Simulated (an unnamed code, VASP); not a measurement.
# NbP in VASP and in the unnamed code

INCAR

```
  ALGO = Normal
  EDIFF = 1E-6
  ENCUT = 520
  GGA = PE
  ISIF = 2
  ISMEAR = -1
  LASPH = True
  LCHARG = False
  LREAL = False
  LWAVE = False
  NBANDS = 26
  NELM = 100
  PREC = Accurate
  SIGMA = 0.02
```

Contents of KPOINTS:

```
k-points
0
Gamma
  8 8 8
```

The input POSCAR:

```
NbP
1.0
   -1.7053883974      1.7053883974      5.8347627567
    1.7053883974     -1.7053883974      5.8347627567
    1.7053883974      1.7053883974     -5.8347627567
Nb P
2 2
Direct
    0.7499687201      0.7499687201      0.0000000000
    0.4999687201      0.9999687201      0.5000000000
    0.3326598549      0.3326598549      0.0000000000
    0.0826598549      0.5826598549      0.5000000000
```

Input for the unnamed code:

```yaml
crystal:
  lattice:
    - [-1.7053883974, 1.7053883974, 5.8347627567]
    - [1.7053883974, -1.7053883974, 5.8347627567]
    - [1.7053883974, 1.7053883974, -5.8347627567]
  atoms:
    - { symbol: Nb, position: [0.7499687201, 0.7499687201, 0.0] }
    - { symbol: Nb, position: [0.4999687201, 0.9999687201, 0.5] }
    - { symbol: P, position: [0.3326598549, 0.3326598549, 0.0] }
    - { symbol: P, position: [0.0826598549, 0.5826598549, 0.5] }
kpoints:
  mp_grid: { grid: [8, 8, 8] }
hamiltonian:
  xc: pbe
scf:
  occupations: { method: fermi_dirac, width: 0.02 }
  n_extra_bands: 5
output:
  forces: true
  stress: true
  eigenvalues: true
```

Alike in both runs: task single point; functional PBE; k mesh 8 × 8 × 8; occupations fermi-dirac, width 0.02 eV; no spin polarisation.

```csv
,VASP,unnamed code
version,VASP 6.6.1,unnamed code
potentials or method,"VASP PAW PBE potentials, release 64 (Nb_sv, P)","plane waves, PAW"
plane-wave cutoff (eV),520,420
valence electrons in the cell,36,36
```

|  | VASP | unnamed code | unnamed code less VASP |
| --- | --- | --- | --- |
| pressure (GPa) | -10.0 | -9.7 | +0.32 |
| traceless stress, the component that is largest in VASP (GPa) | 1.08 | 1.06 | -0.019 |
| rms of the force components (eV/Å) | 0.006 | 0.005 | -0.0005 |

Atom by atom the forces differ by 0.001 eV/Å (rms over components). With one functional, cell and mesh, what is left measures potentials, basis and numerics.

Time and hardware:

|  | VASP | unnamed code |
| --- | --- | --- |
| wall time | not given | 8.5 s |
| run on | 1 core | 2 threads |
| processor | Intel Xeon 8259CL | Intel Xeon at 2.5 GHz (Skylake/Cascade Lake) |
| launch command | `mpirun -np 1 vasp_std > vasp.out` | `dft run input.yaml --threads 2 --pin off --max-ram 3686MiB --backend cpu --events-out ev --progress --plain --runs-dir out` |

Each time is that of a single run on a shared host, so it is rough. A run may also have computed things that aren't shown. The unnamed code was a development build.
